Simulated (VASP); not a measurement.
# Ca (Cmcm) in VASP: further runs

The runs below take Ca through relaxation of cell and atoms, with PBEsol+D4.

Program: VASP 6.6.1. These are calculated values, not measurements. Logs are shortened: lines on timing, memory, paths and dates and some standing lists are left out, and cuts for length are marked.

**1. The cell of the first run**

Symmetry: Cmcm, No. 63, orthorhombic system. The conventional cell has a = 3.943 Å, b = 6.791 Å, c = 6.509 Å, α = 90.00°, β = 90.00°, γ = 90.00°. Within 5.2 Å of Ca (site symmetry m2m) lie 12 Ca at 3.93 to 3.98 Å.

**2. Relaxation of cell and atoms, PBEsol+D4, target pressure -2 GPa, at which the enthalpy is minimised**

Contents of INCAR:

```
SYSTEM = Ca
PREC = Accurate ; ENCUT = 500
EDIFF = 1E-7 ; ISMEAR = 0
SIGMA = 0.1 ; LREAL = .FALSE.
LASPH = .TRUE. ; NELM = 120
ALGO = Normal ; ISIF = 3
LWAVE = .FALSE. ; LCHARG = .FALSE.
GGA = PS ; IVDW = 13
IBRION = 2 ; NSW = 80
EDIFFG = -0.01 ; PSTRESS = -20.0
GGA_COMPAT = .FALSE. ; NELMIN = 4
```

Contents of KPOINTS:

```
Automatic mesh
0
G
  5 5 3
  0 0 0
```

Contents of POSCAR:

```
Ca
1.0
    1.9712760000     -3.3954900000      0.0000000000
    1.9712760000      3.3954900000      0.0000000000
    0.0000000000      0.0000000000      6.5091120000
Ca
2
Direct
    0.8355870000      0.1644130000      0.2500000000
    0.1644130000      0.8355870000      0.7500000000
```

Potentials or basis: VASP PAW PBE potentials, release 64 (Ca_sv).

The run is started by

```
> cat potpaw_PBE.64/Ca_sv/POTCAR > POTCAR
> mpirun -np 1 vasp_std > vasp.out
```

OUTCAR:

```text
SYSTEM = Ca
   PREC = Accurate
   ENCUT = 500
   EDIFF = 1E-7
   ISMEAR = 0
   LREAL = .FALSE.
   LASPH = .TRUE.
   NELM = 120
   ISIF = 3
   GGA = PS
   IVDW = 13
   IBRION = 2
   NSW = 80
   EDIFFG = -0.01
   PSTRESS = -20.0
   NELMIN = 4

 ion  position               nearest neighbor table
   1  0.836  0.164  0.250-
   2  0.164  0.836  0.750-

  LATTYP: Found a base centered orthorhombic cell.
 ALAT       =     3.9425520000
 B/A-ratio  =     1.7224833052
 C/A-ratio  =     1.6509895114

  Lattice vectors:

 A1 = (   1.9712760000,  -3.3954900000,   0.0000000000)
 A2 = (   1.9712760000,   3.3954900000,   0.0000000000)
 A3 = (   0.0000000000,   0.0000000000,   6.5091120000)

Analysis of symmetry for initial positions (statically):
=====================================================================
 Subroutine PRICEL returns:
 Original cell was already a primitive cell.

 Routine SETGRP: Setting up the symmetry group for a
 base centered orthorhombic supercell.

 Subroutine GETGRP returns: Found  8 space group operations
 (whereof  4 operations were pure point group operations)
 out of a pool of  8 trial point group operations.

The static configuration has the point symmetry C_2h.
 The point group associated with its full space group is D_2h.

Analysis of symmetry for dynamics (positions and initial velocities):
=====================================================================
 Subroutine PRICEL returns:
 Original cell was already a primitive cell.

 Routine SETGRP: Setting up the symmetry group for a
 base centered orthorhombic supercell.

 Subroutine GETGRP returns: Found  8 space group operations
 (whereof  4 operations were pure point group operations)
 out of a pool of  8 trial point group operations.

The dynamic configuration has the point symmetry C_2h.
 The point group associated with its full space group is D_2h.

 Subroutine INISYM returns: Found  8 space group operations
 (whereof  4 operations are pure point group operations),
 and found     1 'primitive' translations

----------------------------------------------------------------------------------------

                                     Primitive cell

  volume of cell :      87.1368

  direct lattice vectors                    reciprocal lattice vectors
     1.971276000 -3.395490000  0.000000000     0.253642818 -0.147254152  0.000000000
     1.971276000  3.395490000  0.000000000     0.253642818  0.147254152  0.000000000
     0.000000000  0.000000000  6.509112000     0.000000000  0.000000000  0.153630787

  length of vectors
     3.926229923  3.926229923  6.509112000     0.293289046  0.293289046  0.153630787

  position of ions in fractional coordinates (direct lattice)
     0.835587000  0.164413000  0.250000000
     0.164413000  0.835587000  0.750000000

  ion indices of the primitive-cell ions
   primitive index   ion index
                 1           1
                 2           2

----------------------------------------------------------------------------------------

 KPOINTS: Automatic mesh

Automatic generation of k-mesh.
 Grid dimensions read from file:
 generate k-points for:    5    5    3

 Generating k-lattice:

  Cartesian coordinates                     Fractional coordinates (reciprocal lattice)
     0.050728564 -0.029450830  0.000000000     0.200000000  0.000000000  0.000000000
     0.050728564  0.029450830  0.000000000     0.000000000  0.200000000  0.000000000
     0.000000000  0.000000000  0.051210262     0.000000000  0.000000000  0.333333333

  Length of vectors
     0.058657809  0.058657809  0.051210262

  Shift w.r.t. Gamma in fractional coordinates (k-lattice)
     0.000000000  0.000000000  0.000000000

 Subroutine IBZKPT returns following result:
 ===========================================

 Found     18 irreducible k-points:

 Following reciprocal coordinates:
            Coordinates               Weight
  0.000000  0.000000  0.000000      1.000000
  0.200000  0.000000  0.000000      4.000000
  0.400000  0.000000  0.000000      4.000000
  0.200000  0.200000  0.000000      2.000000
  0.400000  0.200000  0.000000      4.000000
 -0.400000  0.200000  0.000000      4.000000
[... 10 lines left out ...]
  0.400000  0.400000  0.333333      4.000000
 -0.400000  0.400000  0.333333      4.000000
   k-points           NKPTS =     18   k-points in BZ     NKDIM =     18   number of bands    NBANDS=     14
   number of dos      NEDOS =    301   number of ions     NIONS =      2
   total plane-waves  NPLWV =  43200
   dimension x,y,z NGX =    30 NGY =   30 NGZ =   48
   dimension x,y,z NGXF=    60 NGYF=   60 NGZF=   96
   ions per type =               2
   NGX,Y,Z   is equivalent  to a cutoff of  12.70, 12.70, 12.26 a.u.
   NGXF,Y,Z  is equivalent  to a cutoff of  25.41, 25.41, 24.52 a.u.
 SYSTEM =  Ca
   PREC   = accura    normal or accurate (medium, high low for compatibility)
   ISTART =      0    job   : 0-new  1-cont  2-samecut
   ICHARG =      2    charge: 1-file 2-atom 10-const
   ISPIN  =      1    spin polarized calculation?
   LNONCOLLINEAR =      F non collinear calculations
   LSORBIT =      F    spin-orbit coupling
   LASPH  =      T    aspherical Exc in radial PAW
   ENCUT  =  500.0 eV  36.75 Ry    6.06 a.u.   7.16  7.16 11.87*2*pi/ulx,y,z
   NELM   =    120;   NELMIN=  4; NELMDL= -5     # of ELM steps
   EDIFF  = 0.1E-06   stopping-criterion for ELM
   LREAL  =      F    real-space projection
   EDIFFG = -.1E-01   stopping-criterion for IOM
   NSW    =     80    number of steps for IOM
   IBRION =      2    ionic relax: 0-MD 1-quasi-New 2-CG
   NFREE  =      1    steps in history (QN), initial steepest desc. (CG)
   ISIF   =      3    stress and relaxation
   ISYM   =      2    0-nonsym 1-usesym 2-fastsym
   POTIM  = 0.5000    time-step for ionic-motion
   TEBEG  =    0.0;   TEEND  =   0.0 temperature during run
   PSTRESS=  -20.0 pullay stress
   NELECT =      20.0000    total number of electrons
   NUPDOWN=      -1.0000    fix difference up-down
   EMIN   =  10.00;   EMAX   =-10.00  energy-range for DOS
   EFERMI =   0.00;   METHOD = LEGACY
   ISMEAR =     0;   SIGMA  =   0.10  broadening in eV -4-tet -1-fermi 0-gaus
   EFERMI_NEDOS =   21; number of points for ismear=-14 and -15
   IALGO  =     38    algorithm
   IMIX   =      4    mixing-type and parameters
     AMIX     =   0.40;   BMIX     =  1.00
     AMIX_MAG =   1.60;   BMIX_MAG =  1.00
  volume/ion in A,a.u.               =      43.57       294.01
  Fermi-wavevector in a.u.,A,eV,Ry     =   1.002346  1.894159 13.669737  1.004697
  Thomas-Fermi vector in A             =   2.134827
   LORBIT       =      0    0 simple, 1 ext, 2 COOP (PROOUT), +10 PAW based schemes
   GGA     = PS    functional components
   LHFCALC =     F    Hartree Fock is set to
   AEXX    =    0.0000 exact exchange contribution
   IVDW    =    13    specifies the selected vdW correction
   LEPSILON=     F    determine dielectric tensor
   LRPA    =     F    only Hartree local field effects (RPA)
 conjugate gradient relaxation of ions
 non-spin polarized calculation
 Gauss-broadening in eV      SIGMA  =   0.10
  energy-cutoff  :      500.00
  volume of cell :       87.14
 maximum number of plane-waves:      2228
 NGX is ok and might be reduce to    30

--------------------------------------- Ionic step        1  -------------------------------------------

 number of electron      20.0000001 magnetization

 Free energy of the ion-electron system (eV)
  ---------------------------------------------------
  ext. energy  EPLUGINS =         0.00000000
  ---------------------------------------------------
  free energy    TOTEN  =        -4.25677796 eV

  energy without entropy =       -4.24607599  energy(sigma->0) =       -4.25142697

------------------------ aborting loop because EDIFF is reached ----------------------------------------

  DFT-D4 for vdW energy calculation

  Edisp (eV):   -0.19321

  FORCE on cell =-STRESS in cart. coord.  units (eV):
  Direction    XX          YY          ZZ          XY          YZ          ZX
  --------------------------------------------------------------------------------------
  -------------------------------------------------------------------------------------
  Total      -0.77280    -0.64045    -0.80511     0.00000     0.00000     0.00000
  in kB     -14.20936   -11.77588   -14.80356     0.00000     0.00000     0.00000
  external pressure =        6.40 kB  Pullay stress =      -20.00 kB

 VOLUME and BASIS-vectors are now :
 -----------------------------------------------------------------------------
  energy-cutoff  :      500.00
  volume of cell :       87.14
      direct lattice vectors                 reciprocal lattice vectors
     1.971276000 -3.395490000  0.000000000     0.253642818 -0.147254152  0.000000000
     1.971276000  3.395490000  0.000000000     0.253642818  0.147254152  0.000000000
     0.000000000  0.000000000  6.509112000     0.000000000  0.000000000  0.153630787
[... 218 lines left out ...]
  FREE ENERGIE OF THE ION-ELECTRON SYSTEM (eV)
  ---------------------------------------------------
  free  energy   TOTEN  =        -4.4028861642 eV

  energy  without entropy=       -4.3932276406  energy(sigma->0) =       -4.39805690

  enthalpy is  TOTEN    =        -5.5470211189 eV   P V=       -1.1441349547

--------------------------------------- Ionic step        7  -------------------------------------------

 number of electron      20.0000007 magnetization

 Free energy of the ion-electron system (eV)
  ---------------------------------------------------
  ext. energy  EPLUGINS =         0.00000000
  ---------------------------------------------------
  free energy    TOTEN  =        -4.21966510 eV

  energy without entropy =       -4.21025770  energy(sigma->0) =       -4.21496140

 E-fermi :   1.6452     XC(G=0):  -7.5555

 val. band max:        1.6374489408   @ k =   0.4000   0.0000   0.0000
 cond. band min:       1.7016543366   @ k =   0.2000   0.2000   0.0000
 fundamental gap:      0.0642053958
 Fermi energy:         1.6451804449

 k-point     1 :       0.0000    0.0000    0.0000
  band No.  band energies     occupation
      1     -40.4639      2.00000
      2     -40.4547      2.00000
      3     -21.5609      2.00000
      4     -21.4792      2.00000
      5     -21.4779      2.00000
      6     -21.4643      2.00000
      7     -21.4642      2.00000
      8     -21.4588      2.00000
      9      -2.3078      2.00000
     10       0.5877      2.00000
     11       1.3596      1.99995
     12       3.7586      0.00000
     13       3.7647      0.00000
     14       3.7984      0.00000

 k-point     2 :       0.2000    0.0000    0.0000
  band No.  band energies     occupation
      1     -40.4609      2.00000
      2     -40.4533      2.00000
      3     -21.5487      2.00000
      4     -21.5056      2.00000
      5     -21.4921      2.00000
      6     -21.4874      2.00000
      7     -21.4693      2.00000
      8     -21.4637      2.00000
      9      -1.7484      2.00000
     10       1.1186      2.00000
[... 300 lines left out ...]
 POSITION                                       TOTAL-FORCE (eV/Angst)
 -----------------------------------------------------------------------------------
      2.00257     -2.33278      1.64359         0.000000      0.006675      0.000000
      2.00257      2.33278      4.93078         0.000000     -0.006675     -0.000000
 -----------------------------------------------------------------------------------
    total drift:                               -0.000000     -0.000000     -0.000000

  FREE ENERGIE OF THE ION-ELECTRON SYSTEM (eV)
  ---------------------------------------------------
  free  energy   TOTEN  =        -4.4032616256 eV

  energy  without entropy=       -4.3938542225  energy(sigma->0) =       -4.39855792

  enthalpy is  TOTEN    =        -5.5470821794 eV   P V=       -1.1438205538

 reached required accuracy - stopping structural energy minimisation
```

Run time: 76 s. Hardware: 1 thread of Intel Xeon 8481C, shared host; peak memory 0.21 GiB.

Results:

| Quantity | Value |
| --- | --- |
| Free energy | -4.4033 eV |
| Relaxed volume | 45.82 Å³/atom |
| Relaxed cell | a = 4.015 Å, b = 4.015 Å, c = 6.574 Å, α = 90.00°, β = 90.00°, γ = 120.16° |
| Space group after relaxing (to 0.1 Å) | P6_3/mmc (No. 194) |
| Energy change on relaxing (the run minimises the enthalpy) | +23.4 meV/atom |
| Ionic steps | 7 |
| Pressure after relaxing | -2.0 GPa |
| Largest force after relaxing | 0.007 eV/Å |
| Band gap on the k mesh | zero (bands 10 and 11 overlap by 0.34 eV) |
| Dispersion energy per atom | -0.092 eV |

Forces on the atoms (eV/Å):
```
Ca   0.000  0.007  0.000
Ca   0.000 -0.007  0.000
```

The path:
| step | energy change (eV) | largest force (eV/Å) | pressure (GPa) | volume (Å³) |
| --- | --- | --- | --- | --- |
| 1 | 0.0000 | 0.0164 | -1.36 | 87.14 |
| 2 | 0.0208 | 0.0129 | -1.70 | 89.35 |
| 3 | 0.0545 | 0.0086 | -2.07 | 92.23 |
| 4 | 0.0487 | 0.0093 | -2.02 | 91.77 |
| 5 | 0.0475 | 0.0095 | -2.01 | 91.68 |
| 6 | 0.0471 | 0.0082 | -2.00 | 91.66 |
| 7 | 0.0467 | 0.0067 | -2.00 | 91.63 |

Final structure:
```xyz
2
Lattice="2.0026 -3.4799 0.0000 2.0026 3.4799 0.0000 0.0000 0.0000 6.5744" Properties=species:S:1:pos:R:3 pbc="T T T"
Ca    2.0026   -2.3328    1.6436
Ca    2.0026    2.3328    4.9308
```

Caveat: the k points lie up to 0.36 Å⁻¹ apart in the final cell; the cell is relaxed towards a set pressure, so the run minimises the enthalpy, not the energy; the PAW data sets were made with another functional, which shifts forces and pressure a little.

**3. Relaxation of cell and atoms, PBEsol+D4**

Contents of INCAR:

```
SYSTEM = Ca
ALGO = Normal
EDIFF = 1E-7
EDIFFG = -0.01
ENCUT = 500
GGA = PS
GGA_COMPAT = .FALSE.
IBRION = 2
ISIF = 3
ISMEAR = 0
IVDW = 13
LASPH = .TRUE.
LCHARG = .FALSE.
LREAL = .FALSE.
LWAVE = .FALSE.
NELM = 120
NELMIN = 4
NSW = 80
PREC = Accurate
SIGMA = 0.1
```

Contents of KPOINTS:

```
k-points
0
G
  5 5 3
  0 0 0
```

POSCAR is that of step 2.

Potentials or basis: VASP PAW PBE potentials, release 64 (Ca_sv).

The run is started by

```
> cat potpaw_PBE.64/Ca_sv/POTCAR > POTCAR
> mpirun -np 1 vasp_std > vasp.out
```

OUTCAR:

```text
SYSTEM = Ca
   EDIFF = 1E-7
   EDIFFG = -0.01
   ENCUT = 500
   GGA = PS
   IBRION = 2
   ISIF = 3
   ISMEAR = 0
   IVDW = 13
   LASPH = .TRUE.
   LREAL = .FALSE.
   NELM = 120
   NELMIN = 4
   NSW = 80
   PREC = Accurate

 ion  position               nearest neighbor table
   1  0.836  0.164  0.250-
   2  0.164  0.836  0.750-

  LATTYP: Found a base centered orthorhombic cell.
 ALAT       =     3.9425520000
 B/A-ratio  =     1.7224833052
 C/A-ratio  =     1.6509895114

  Lattice vectors:

 A1 = (   1.9712760000,  -3.3954900000,   0.0000000000)
 A2 = (   1.9712760000,   3.3954900000,   0.0000000000)
 A3 = (   0.0000000000,   0.0000000000,   6.5091120000)

Analysis of symmetry for initial positions (statically):
=====================================================================
 Subroutine PRICEL returns:
 Original cell was already a primitive cell.

 Routine SETGRP: Setting up the symmetry group for a
 base centered orthorhombic supercell.

 Subroutine GETGRP returns: Found  8 space group operations
 (whereof  4 operations were pure point group operations)
 out of a pool of  8 trial point group operations.

The static configuration has the point symmetry C_2h.
 The point group associated with its full space group is D_2h.

[... 135 lines left out ...]
   LEPSILON=     F    determine dielectric tensor
   LRPA    =     F    only Hartree local field effects (RPA)
 conjugate gradient relaxation of ions
 non-spin polarized calculation
 Gauss-broadening in eV      SIGMA  =   0.10
  energy-cutoff  :      500.00
  volume of cell :       87.14
 maximum number of plane-waves:      2228
 NGX is ok and might be reduce to    30

--------------------------------------- Ionic step        1  -------------------------------------------

 number of electron      20.0000001 magnetization

 Free energy of the ion-electron system (eV)
  ---------------------------------------------------
  ext. energy  EPLUGINS =         0.00000000
  ---------------------------------------------------
  free energy    TOTEN  =        -4.25677796 eV

  energy without entropy =       -4.24607599  energy(sigma->0) =       -4.25142697

------------------------ aborting loop because EDIFF is reached ----------------------------------------

  DFT-D4 for vdW energy calculation

  Edisp (eV):   -0.19321
[... 191 lines left out ...]
--------------------------------------- Ionic step        6  -------------------------------------------

 number of electron      20.0000000 magnetization

 Free energy of the ion-electron system (eV)
  ---------------------------------------------------
  ext. energy  EPLUGINS =         0.00000000
  ---------------------------------------------------
  free energy    TOTEN  =        -4.27336422 eV

  energy without entropy =       -4.26195999  energy(sigma->0) =       -4.26766210

 E-fermi :   2.0963     XC(G=0):  -7.9370

 val. band max:        1.9240552664   @ k =  -0.2000   0.2000   0.0000
 cond. band min:       2.1188500626   @ k =  -0.4000   0.4000   0.0000
 fundamental gap:      0.1947947962
 Fermi energy:         2.0962512113

 k-point     1 :       0.0000    0.0000    0.0000
  band No.  band energies     occupation
      1     -39.7075      2.00000
      2     -39.6917      2.00000
      3     -20.8439      2.00000
      4     -20.7185      2.00000
      5     -20.7161      2.00000
      6     -20.6969      2.00000
      7     -20.6964      2.00000
      8     -20.6869      2.00000
      9      -2.0614      2.00000
     10       0.9692      2.00000
     11       1.8636      1.99900
     12       4.3418      0.00000
     13       4.3979      0.00000
     14       4.4295      0.00000
[... 320 lines left out ...]
  FREE ENERGIE OF THE ION-ELECTRON SYSTEM (eV)
  ---------------------------------------------------
  free  energy   TOTEN  =        -4.3673134424 eV

  energy  without entropy=       -4.3559092122  energy(sigma->0) =       -4.36161133

 reached required accuracy - stopping structural energy minimisation
```

CONTCAR:

```text
Ca
   1.00000000000000
     1.9174722735422109   -3.3292938118264255   -0.0000000000000000
     1.9174722735422109    3.3292938118264255    0.0000000000000000
     0.0000000000000000    0.0000000000000000    6.3562828157342688
  Ca
     2
Direct
     0.8352573865703543    0.1647426134296457    0.2500000000000000
     0.1647426134296457    0.8352573865703543    0.7500000000000000

  0.00000000E+00  0.00000000E+00  0.00000000E+00
  0.00000000E+00  0.00000000E+00  0.00000000E+00
```

It took 1.8 min on 1 thread of Intel Xeon 8481C, shared host; peak memory 0.21 GiB.

What came out:

```yaml
Free_energy: -4.3673 eV
Relaxed_volume: 40.58 Å³/atom
Relaxed_cell: a = 3.842 Å, b = 3.842 Å, c = 6.356 Å, α = 90.00°, β = 90.00°, γ = 120.12°
Space_group_after_relaxing_to_0.1_Å: P6_3/mmc (No. 194)
Ionic_steps: 6
Pressure_after_relaxing: 0.0 GPa
Largest_force_after_relaxing: 0.007 eV/Å
Band_gap_on_the_k_mesh: zero (bands 10 and 11 overlap by 0.27 eV)
Dispersion_energy_per_atom: -0.047 eV
```

Forces on the atoms (eV/Å):
```
Ca   0.000  0.007  0.000
Ca   0.000 -0.007  0.000
```

Step by step:
| step | energy change (eV) | largest force (eV/Å) | pressure (GPa) | volume (Å³) |
| --- | --- | --- | --- | --- |
| 1 | 0.0000 | 0.0164 | -1.36 | 87.14 |
| 2 | 0.0842 | 0.0136 | -0.30 | 82.56 |
| 3 | 0.0829 | 0.0127 | -0.04 | 81.37 |
| 4 | 0.0829 | 0.0125 | 0.00 | 81.18 |
| 5 | 0.0827 | 0.0098 | 0.00 | 81.17 |
| 6 | 0.0827 | 0.0075 | 0.00 | 81.15 |

Final structure:
```yaml
crystal:
  lattice:
    - [1.91747, -3.32929, 0.00000]
    - [1.91747, 3.32929, 0.00000]
    - [0.00000, 0.00000, 6.35628]
  atoms:
    - { symbol: Ca, position: [0.83526, 0.16474, 0.25000] }
    - { symbol: Ca, position: [0.16474, 0.83526, 0.75000] }
```

Caveat: the k points lie up to 0.38 Å⁻¹ apart in the final cell; the PAW data sets were made with another functional, which shifts forces and pressure a little.

The gap in the log of VASP goes by the Fermi energy; the results here count the filled bands.